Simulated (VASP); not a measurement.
# C25O in VASP: a series of runs

The runs below take C25O through single point, with PBE+D3(BJ).

Everything below comes from runs of VASP 6.6.1. Logs are shortened: lines on timing, memory, paths and dates and some standing lists are left out, and cuts for length are marked.

### 1 The cell of the first run

The cell holds a slab with vacuum, 26 atoms: a = 4.931 Å, b = 7.223 Å, c = 24.086 Å, α = 90.00°, β = 90.00°, γ = 109.96°.

### 2 Single point, PBE+D3(BJ)

The input, INCAR:

```
ALGO = Normal
DIPOL = 0.5 0.5 0.289
EDIFF = 1E-6
ENCUT = 520
GGA = PE
GGA_COMPAT = False
IDIPOL = 3
ISIF = 2
ISMEAR = 0
ISYM = 0
IVDW = 12
LASPH = True
LCHARG = True
LDIPOL = True
LELF = True
LREAL = False
LVACPOTAV = True
LVHAR = True
LWAVE = False
NBANDS = 72
NELM = 120
NELMDL = -8
PREC = Accurate
SIGMA = 0.05
```

The input, KPOINTS:

```
k-points
0
Gamma
  6 4 1
```

The input, POSCAR:

```
C25O
1.0
    4.9311586502      0.0000000000      0.0000000000
   -2.4655793251      6.7895556517      0.0000000000
    0.0000000000      0.0000000000     24.0859273492
C O
25 1
Direct
    0.2500000000      0.0000000000      0.1660720778
    0.2500000000      0.5000000000      0.1660720778
    0.7500000000      0.0000000000      0.1660720778
    0.7500000000      0.5000000000      0.1660720778
    0.0000000000      0.0000000000      0.1955956979
    0.0000000000      0.5000000000      0.1955956979
    0.5000000000      0.0000000000      0.1955956979
    0.5000000000      0.5000000000      0.1955956979
    0.0000000000      0.0000000000      0.2546772037
    0.0000000000      0.5000000000      0.2546772037
    0.5000000000      0.0000000000      0.2546772037
    0.5000000000      0.5000000000      0.2546772037
    0.2500000000      0.0000000000      0.2834904297
    0.2500000000      0.5000000000      0.2834904297
    0.7500000000      0.0000000000      0.2834904297
    0.7500000000      0.5000000000      0.2834904297
    0.2500000000      0.0000000000      0.3453287427
    0.2500000000      0.5000000000      0.3453287427
    0.7500000000      0.0000000000      0.3453287427
    0.7500000000      0.5000000000      0.3453287427
    0.0000000000      0.0000000000      0.3710020054
    0.0000000000      0.5000000000      0.3710020054
    0.5000000000      0.0000000000      0.3710020054
    0.5000000000      0.5000000000      0.3710020054
    0.1250000000      0.0000000000      0.5474535881
    0.1250000000      0.0000000000      0.4997078657
```

Potentials or basis: VASP PAW PBE potentials, release 64 (C, O).

Started as:

```sh
> cat potpaw_PBE.64/C/POTCAR potpaw_PBE.64/O/POTCAR > POTCAR
> mpirun -np 1 vasp_std > vasp.out
```

OUTCAR:

```text
EDIFF = 1E-6
   ENCUT = 520
   GGA = PE
   ISIF = 2
   ISMEAR = 0
   ISYM = 0
   IVDW = 12
   LASPH = True
   LREAL = False
   NELM = 120
   NELMDL = -8
   PREC = Accurate
 IVDW          = 12

 ion  position               nearest neighbor table
   1  0.250  0.000  0.166-   5 1.42   7 1.42
   2  0.250  0.500  0.166-   6 1.42   8 1.42
   3  0.750  0.000  0.166-   5 1.42   7 1.42
   4  0.750  0.500  0.166-   6 1.42   8 1.42
   5  0.000  0.000  0.196-   9 1.42   3 1.42   1 1.42
   6  0.000  0.500  0.196-  10 1.42   4 1.42   2 1.42
   7  0.500  0.000  0.196-  11 1.42   3 1.42   1 1.42
   8  0.500  0.500  0.196-  12 1.42   4 1.42   2 1.42
   9  0.000  0.000  0.255-  13 1.41  15 1.41   5 1.42
  10  0.000  0.500  0.255-  14 1.41  16 1.41   6 1.42
[... 8 lines left out ...]
  19  0.750  0.000  0.345-  21 1.38  23 1.38  15 1.49
  20  0.750  0.500  0.345-  22 1.38  24 1.38  16 1.49
  21  0.000  0.000  0.371-  17 1.38  19 1.38
  22  0.000  0.500  0.371-  18 1.38  20 1.38
  23  0.500  0.000  0.371-  17 1.38  19 1.38
  24  0.500  0.500  0.371-  18 1.38  20 1.38
  25  0.125  0.000  0.547-  26 1.15
  26  0.125  0.000  0.500-  25 1.15

IMPORTANT INFORMATION: All symmetrisations will be switched off!
NOSYMM: (Re-)initialisation of all symmetry stuff for point group C_1.

----------------------------------------------------------------------------------------

                                     Primitive cell

  volume of cell :     806.4059

  direct lattice vectors                    reciprocal lattice vectors
     4.931158650  0.000000000  0.000000000     0.202792096  0.073642522  0.000000000
    -2.465579325  6.789555652  0.000000000     0.000000000  0.147285044  0.000000000
     0.000000000  0.000000000 24.085927349     0.000000000  0.000000000  0.041518019

  length of vectors
     4.931158650  7.223375067 24.085927349     0.215749520  0.147285044  0.041518019

  position of ions in fractional coordinates (direct lattice)
     0.250000000  0.000000000  0.166072078
     0.250000000  0.500000000  0.166072078
     0.750000000  0.000000000  0.166072078
     0.750000000  0.500000000  0.166072078
     0.000000000  0.000000000  0.195595698
     0.000000000  0.500000000  0.195595698
[... 18 lines left out ...]
     0.125000000  0.000000000  0.547453588
     0.125000000  0.000000000  0.499707866

  ion indices of the primitive-cell ions
   primitive index   ion index
                 1           1
                 2           2
                 3           3
                 4           4
                 5           5
                 6           6
[... 18 lines left out ...]
                25          25
                26          26

----------------------------------------------------------------------------------------

 KPOINTS: k-points

Automatic generation of k-mesh.
 Grid dimensions read from file:
 generate k-points for:    6    4    1

 Generating k-lattice:

  Cartesian coordinates                     Fractional coordinates (reciprocal lattice)
     0.033798683  0.012273754  0.000000000     0.166666667  0.000000000  0.000000000
     0.000000000  0.036821261  0.000000000     0.000000000  0.250000000  0.000000000
     0.000000000  0.000000000  0.041518019     0.000000000  0.000000000  1.000000000

  Length of vectors
     0.035958253  0.036821261  0.041518019

  Shift w.r.t. Gamma in fractional coordinates (k-lattice)
     0.000000000  0.000000000  0.000000000

 -----------------------------------------------------------------------------
|                                                                             |
|           W    W    AA    RRRRR   N    N  II  N    N   GGGG   !!!           |
|           W    W   A  A   R    R  NN   N  II  NN   N  G    G  !!!           |
|           W    W  A    A  R    R  N N  N  II  N N  N  G       !!!           |
|           W WW W  AAAAAA  RRRRR   N  N N  II  N  N N  G  GGG   !            |
|           WW  WW  A    A  R   R   N   NN  II  N   NN  G    G                |
|           W    W  A    A  R    R  N    N  II  N    N   GGGG   !!!           |
|                                                                             |
|     Your reciprocal lattice and k-lattice belong to different lattice       |
|     classes:                                                                |
|                                                                             |
|        The reciprocal lattice is base centered orthorhombic,                |
|        whereas your k-lattice is simple monoclinic.                         |
|                                                                             |
|     Results are often still useful ...                                      |
|                                                                             |
 -----------------------------------------------------------------------------

 WARNING: IBZKPT: internal override: KBLOWUP is changed to .FALSE.
      ... skipping the blow-up phase ...

 Subroutine IBZKPT returns following result:
 ===========================================

 Found     14 irreducible k-points:

 Following reciprocal coordinates:
            Coordinates               Weight
  0.000000  0.000000  0.000000      1.000000
  0.166667  0.000000  0.000000      2.000000
  0.333333  0.000000  0.000000      2.000000
  0.500000  0.000000  0.000000      1.000000
  0.000000  0.250000  0.000000      2.000000
  0.166667  0.250000  0.000000      2.000000
  0.333333  0.250000  0.000000      2.000000
  0.500000  0.250000  0.000000      2.000000
 -0.333333  0.250000  0.000000      2.000000
 -0.166667  0.250000  0.000000      2.000000
  0.000000  0.500000  0.000000      1.000000
  0.166667  0.500000  0.000000      2.000000
  0.333333  0.500000  0.000000      2.000000
  0.500000  0.500000  0.000000      1.000000
   k-points           NKPTS =     14   k-points in BZ     NKDIM =     14   number of bands    NBANDS=     72
   number of dos      NEDOS =    301   number of ions     NIONS =     26
   total plane-waves  NPLWV = 388800
   dimension x,y,z NGX =    40 NGY =   54 NGZ =  180
   dimension x,y,z NGXF=    80 NGYF=  108 NGZF=  360
   ions per type =              25   1
   NGX,Y,Z   is equivalent  to a cutoff of  13.49, 12.43, 12.42 a.u.
   NGXF,Y,Z  is equivalent  to a cutoff of  26.97, 24.86, 24.85 a.u.
 SYSTEM =  unknown system
   PREC   = accura    normal or accurate (medium, high low for compatibility)
   ISTART =      0    job   : 0-new  1-cont  2-samecut
   ICHARG =      2    charge: 1-file 2-atom 10-const
   ISPIN  =      1    spin polarized calculation?
   LNONCOLLINEAR =      F non collinear calculations
   LSORBIT =      F    spin-orbit coupling
   LASPH  =      T    aspherical Exc in radial PAW
   ENCUT  =  520.0 eV  38.22 Ry    6.18 a.u.   9.17 13.43 44.78*2*pi/ulx,y,z
   NELM   =    120;   NELMIN=  2; NELMDL= -8     # of ELM steps
   EDIFF  = 0.1E-05   stopping-criterion for ELM
   LREAL  =      F    real-space projection
   EDIFFG = 0.1E-04   stopping-criterion for IOM
   NSW    =      0    number of steps for IOM
   IBRION =     -1    ionic relax: 0-MD 1-quasi-New 2-CG
   NFREE  =      0    steps in history (QN), initial steepest desc. (CG)
   ISIF   =      2    stress and relaxation
   ISYM   =      0    0-nonsym 1-usesym 2-fastsym
   POTIM  = 0.5000    time-step for ionic-motion
   TEBEG  =    0.0;   TEEND  =   0.0 temperature during run
   PSTRESS=    0.0 pullay stress
   NELECT =     106.0000    total number of electrons
   NUPDOWN=      -1.0000    fix difference up-down
   EMIN   =  10.00;   EMAX   =-10.00  energy-range for DOS
   EFERMI =   0.00;   METHOD = LEGACY
   ISMEAR =     0;   SIGMA  =   0.05  broadening in eV -4-tet -1-fermi 0-gaus
   EFERMI_NEDOS =   21; number of points for ismear=-14 and -15
   IALGO  =     38    algorithm
   IMIX   =      4    mixing-type and parameters
     AMIX     =   0.40;   BMIX     =  1.00
     AMIX_MAG =   1.60;   BMIX_MAG =  1.00
  volume/ion in A,a.u.               =      31.02       209.30
  Fermi-wavevector in a.u.,A,eV,Ry     =   0.832388  1.572984  9.427055  0.692869
  Thomas-Fermi vector in A             =   1.945435
   LORBIT       =      0    0 simple, 1 ext, 2 COOP (PROOUT), +10 PAW based schemes
   GGA     = PE    functional components
   LHFCALC =     F    Hartree Fock is set to
   AEXX    =    0.0000 exact exchange contribution
   IVDW    =    12    specifies the selected vdW correction
   LEPSILON=     F    determine dielectric tensor
   LRPA    =     F    only Hartree local field effects (RPA)
 non-spin polarized calculation
 Gauss-broadening in eV      SIGMA  =   0.05
  energy-cutoff  :      520.00
  volume of cell :      806.41
 maximum number of plane-waves:     21757
 NGX is ok and might be reduce to    40

 dipolmoment           0.000000      0.000000      0.078755 electrons x Angstroem

 number of electron     106.0000005 magnetization

 dipolmoment           0.000000      0.000000     -0.089275 electrons x Angstroem

 Free energy of the ion-electron system (eV)
  ---------------------------------------------------
  ext. energy  EPLUGINS =         0.00000000
  ---------------------------------------------------
  free energy    TOTEN  =      -210.10319189 eV

  energy without entropy =     -210.07488181  energy(sigma->0) =     -210.08903685

 E-fermi :  -3.5693     XC(G=0):  -3.8999

 val. band max:       -3.5715179578   @ k =   0.3333   0.0000   0.0000
 cond. band min:      -3.5625083716   @ k =   0.3333   0.2500   0.0000
 fundamental gap:      0.0090095862
 Fermi energy:        -3.5692749840

 k-point     1 :       0.0000    0.0000    0.0000
  band No.  band energies     occupation
      1     -26.5159      2.00000
      2     -22.3870      2.00000
      3     -22.1237      2.00000
      4     -20.6804      2.00000
      5     -20.4348      2.00000
      6     -18.3183      2.00000
[... 57 lines left out ...]
     64      -0.3565      0.00000
     65       0.4320      0.00000

 k-point     2 :       0.1667    0.0000    0.0000
  band No.  band energies     occupation
      1     -26.5156      2.00000
      2     -22.2602      2.00000
      3     -22.0079      2.00000
      4     -20.5581      2.00000
      5     -20.3230      2.00000
      6     -19.3117      2.00000
[... 873 lines left out ...]
     64       1.9680      0.00000
     65       1.9717      0.00000
 [bands above 65 left out]

------------------------ aborting loop because EDIFF is reached ----------------------------------------

 Edisp (eV)   -2.88738

 E8    (eV) :    -0.8532

  FORCE on cell =-STRESS in cart. coord.  units (eV):
  Direction    XX          YY          ZZ          XY          YZ          ZX
  --------------------------------------------------------------------------------------
  -------------------------------------------------------------------------------------
  Total      -0.09381    -0.71650     3.32855     0.06114     0.00001     0.05359
  in kB      -0.18639    -1.42356     6.61321     0.12147     0.00002     0.10648
  external pressure =        1.67 kB  Pullay stress =        0.00 kB

 VOLUME and BASIS-vectors are now :
 -----------------------------------------------------------------------------
  energy-cutoff  :      520.00
  volume of cell :      806.41
      direct lattice vectors                 reciprocal lattice vectors
     4.931158650  0.000000000  0.000000000     0.202792096  0.073642522  0.000000000
    -2.465579325  6.789555652  0.000000000     0.000000000  0.147285044  0.000000000
     0.000000000  0.000000000 24.085927349     0.000000000  0.000000000  0.041518019

 POSITION                                       TOTAL-FORCE (eV/Angst)
 -----------------------------------------------------------------------------------
      1.23279      0.00000      4.00000         0.007519      0.000005      1.815011
      0.00000      3.39478      4.00000         0.000012      0.000456      1.827402
      3.69837      0.00000      4.00000        -0.007554     -0.000010      1.805686
      2.46558      3.39478      4.00000         0.000010     -0.000459      1.827373
      0.00000      0.00000      4.71110        -0.001699      0.000008     -3.424095
     -1.23279      3.39478      4.71110        -0.000145     -0.000080     -3.448577
[... 18 lines left out ...]
      0.61639      0.00000     13.18593        -0.005547     -0.000000     -0.726060
      0.61639      0.00000     12.03593         0.023974      0.000001      0.721866
 -----------------------------------------------------------------------------------
    total drift:                                0.000001      0.000001     -0.001135

  FREE ENERGIE OF THE ION-ELECTRON SYSTEM (eV)
  ---------------------------------------------------
  free  energy   TOTEN  =      -212.9905697900 eV

  energy  without entropy=     -212.9622597032  energy(sigma->0) =     -212.97641475

 vacuum level on the upper side and lower side of the slab         2.884         3.367
```

Wall time 28 min (1 thread of Intel Xeon 6975P-C (Granite Rapids), shared host); peak memory 1.1 GiB.

What came out:

| Property | Result |
| --- | --- |
| Free energy | -212.9906 eV |
| Largest force | 3.449 eV/Å |
| Band gap on the k mesh | zero (bands 53 and 54 overlap by 0.09 eV) |
| Dispersion energy per atom | -0.111 eV |

Forces on the atoms (eV/Å):
```
C    0.008  0.000  1.815
C    0.000  0.000  1.827
C   -0.008  0.000  1.806
C    0.000  0.000  1.827
C   -0.002  0.000 -3.424
C    0.000  0.000 -3.449
C    0.002  0.000 -3.416
C    0.000  0.000 -3.449
C   -0.013  0.000  1.560
C    0.000  0.000  1.578
C    0.013  0.000  1.575
C    0.000  0.000  1.578
C   -0.016  0.000  0.026
C    0.000 -0.001  0.003
C    0.015  0.000  0.001
C    0.000  0.001  0.003
C    0.002  0.000  0.119
C    0.000 -0.001 -0.014
C   -0.004  0.000 -0.025
C    0.000  0.001 -0.014
C   -0.063  0.000 -0.120
C    0.000 -0.003  0.061
C    0.047  0.000  0.074
C    0.000  0.003  0.061
C   -0.006  0.000 -0.726
O    0.024  0.000  0.722
```

### 3 Single point, PBE+D3(BJ)

The input, INCAR:

```
PREC = Accurate
ENCUT = 520
EDIFF = 1E-6
ISMEAR = 0
SIGMA = 0.05
LREAL = False
LASPH = True
NELM = 120
ALGO = Normal
ISIF = 2
LWAVE = False
LCHARG = False
LDIPOL = True
IDIPOL = 3
DIPOL = 0.5 0.5 0.289
GGA = PE
IVDW = 12
NBANDS = 72
ISYM = 0
GGA_COMPAT = False
NELMDL = -8
```

The input, KPOINTS:

```
Automatic mesh
0
Gamma
  6 4 1
```

POSCAR, as its differences from that of step 2:

```diff
@@ -32,3 +32,3 @@
     0.5000000000      0.5000000000      0.3710020054
-    0.1250000000      0.0000000000      0.5474535881
-    0.1250000000      0.0000000000      0.4997078657
+    0.1250000000      0.2500000000      0.5474535881
+    0.1250000000      0.2500000000      0.4997078657
```

Potentials or basis: VASP PAW PBE potentials, release 64 (C, O).

Started as:

```sh
> cat potpaw_PBE.64/C/POTCAR potpaw_PBE.64/O/POTCAR > POTCAR
> mpirun -np 1 vasp_std > vasp.out
```

It took 30 min on 1 thread of Intel Xeon 6975P-C (Granite Rapids), shared host; peak memory 1.1 GiB.

It converged, with:

* Free energy: -213.0013 eV
* Largest force: 3.434 eV/Å
* Band gap on the k mesh: zero (bands 53 and 54 overlap by 0.08 eV)
* Dispersion energy per atom: -0.111 eV

Forces on the atoms (eV/Å):
```
C    0.003  0.001  1.816
C    0.000  0.000  1.818
C   -0.003  0.001  1.816
C    0.000 -0.002  1.815
C    0.000  0.001 -3.434
C   -0.002 -0.001 -3.433
C    0.000  0.000 -3.433
C    0.002 -0.001 -3.433
C    0.000  0.000  1.570
C   -0.006  0.001  1.573
C    0.000 -0.002  1.576
C    0.006  0.001  1.573
C   -0.006  0.002  0.008
C    0.000 -0.003  0.013
C    0.006  0.002  0.008
C    0.000 -0.001  0.005
C    0.001  0.008  0.013
C    0.000 -0.008  0.038
C   -0.001  0.008  0.013
C    0.000 -0.004 -0.016
C    0.000 -0.028 -0.002
C   -0.019  0.011  0.036
C    0.000 -0.003  0.066
C    0.019  0.011  0.036
C    0.000 -0.001 -0.739
O    0.000  0.006  0.696
```

Levels at points of the mesh, in eV from the Fermi level:
```csv
k point,band 49,band 50,band 51,band 52,band 53,band 54,band 55,band 56,band 57,band 58
"(0.00, 0.00, 0.00)",-0.46,-0.46,-0.30,-0.30,-0.09,0.48,0.52,0.52,0.88,0.92
"(0.50, 0.00, 0.00)",-1.15,-0.13,-0.13,-0.06,-0.05,0.04,0.04,0.16,0.16,2.90
"(0.00, 0.50, 0.00)",-0.46,-0.31,-0.30,-0.29,-0.29,0.52,0.52,0.67,0.69,1.01
"(0.50, 0.50, 0.00)",-1.15,-0.13,-0.13,-0.06,-0.05,0.04,0.04,0.16,0.16,2.90
```
